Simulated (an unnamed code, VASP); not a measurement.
# Two plane-wave programs on KCl

```
CELL_PARAMETERS angstrom
0.00000 -3.12070 -3.12070
-3.12070 0.00000 -3.12070
3.12070 3.12070 -6.24141
ATOMIC_POSITIONS crystal
K 0.47464 0.54202 0.49675
K 0.04488 0.95147 0.99675
Cl 0.73923 0.75359 0.75359
Cl 0.23923 0.25359 0.25359
```

Change from the starting cell: mode 4 frozen in at -0.182 Å and mode 9 at -0.045 Å (largest displacements).

Alike in both runs: task single point; functional PBEsol; k mesh 6 × 6 × 6; occupations gaussian, width 0.05 eV; no spin polarisation.

|  | VASP | unnamed code |
| --- | --- | --- |
| version | VASP 6.6.1 | unnamed code |
| potentials or method | VASP PAW PBE potentials, release 64 (K_sv, Cl) | scalar-relativistic, plane waves, PAW |
| plane-wave cutoff (eV) | 520 | 420 |
| valence electrons in the cell | 32 | 32 |

VASP gave:

| Quantity | Value |
| --- | --- |
| gap on the k mesh at the Fermi level (eV) | 5.10 |
| least direct gap on the mesh (eV) | 5.10 |
| pressure (GPa) | 0.4 |
| traceless stress, the component that is largest in VASP (GPa) | -0.33 |
| rms of the force components (eV/Å) | 0.140 |

Q: Estimate the unnamed code's values.

A: gap on the k mesh at the Fermi level (eV): 5.11; least direct gap on the mesh (eV): 5.11; pressure (GPa): 0.3; traceless stress, the component that is largest in VASP (GPa): -0.32; rms of the force components (eV/Å): 0.137.

VASP's potentials were made for PBE, not for PBEsol. Atom by atom the forces differ by 0.003 eV/Å (rms over components). With one functional, cell and mesh, what is left measures potentials, basis and numerics.

Time and hardware:

- unnamed code: 11 s of wall time on 1 thread of an Intel Xeon 6975P-C (Granite Rapids), started by `dft run input.yaml --threads 1 --pin off --max-ram 2048MiB --backend cpu --events-out ev --progress --plain --runs-dir out`.

Each time is that of a single run on a host shared with other jobs, which can slow it. A time includes anything else that the run computed. The unnamed code was a development build. These times show the scale of the cost.
